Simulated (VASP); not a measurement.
Runs of VASP 6.6.1 on Ni. The structure is that of space group Fm-3m (No. 225), or close to it. The cells are those of the table. 

```csv
task,spin,cell,k mesh,gap on the mesh (eV),pressure (GPa),moment (μB)
relaxation of cell and atoms,"collinear, ferromagnetic start","relaxed from a = 2.532 Å, angles 122.4, 122.4, 85.8°, 1 atom",10 × 10 × 10,none,0.1,0.71
single point,off,"a = 2.443 Å, angles 60.0°, 1 atom",9 × 9 × 9,none,-0.2,-
single point,"collinear, ferromagnetic start","a = 2.451 Å, angles 120.0, 120.0, 90.0°, 1 atom",10 × 10 × 10,none,-0.3,0.71
single point,"collinear, ferromagnetic start","a = 2.532 Å, angles 122.4, 122.4, 85.8°, 1 atom",10 × 10 × 10,none,(a),(b)
single point,"collinear, ferromagnetic start","a = 2.500 Å, angles 60.0°, 1 atom",8 × 8 × 8,none,-12.1,0.70
```

Alike in all rows: level PBEsol; potentials or basis VASP PAW PBE potentials, release 64 (Ni); cutoff (eV) 600; smearing gaussian 0.1 eV.

Task: Fill in the values left out.

Result: (a) -11.2; (b) 0.69.

Caveats: some runs use coarse meshes; the PAW data sets were made with another functional, which shifts forces and pressure a little; the stress differs along the axes, from -17 to -8 GPa (at least some runs).

A gap of «none» marks levels without a gap at the run's occupations.

Wall time of the runs: PBEsol single point (4 runs), 7.2 to 30 s each; PBEsol cell relaxation, 73 s. They ran on one MPI rank of Intel Xeon Platinum 8375C (Ice Lake). Launch command: `mpirun -np 1 vasp_std > vasp.out`. The times give a sense of scale, and aren't a controlled comparison. The hosts were shared with other jobs, which can slow a run.
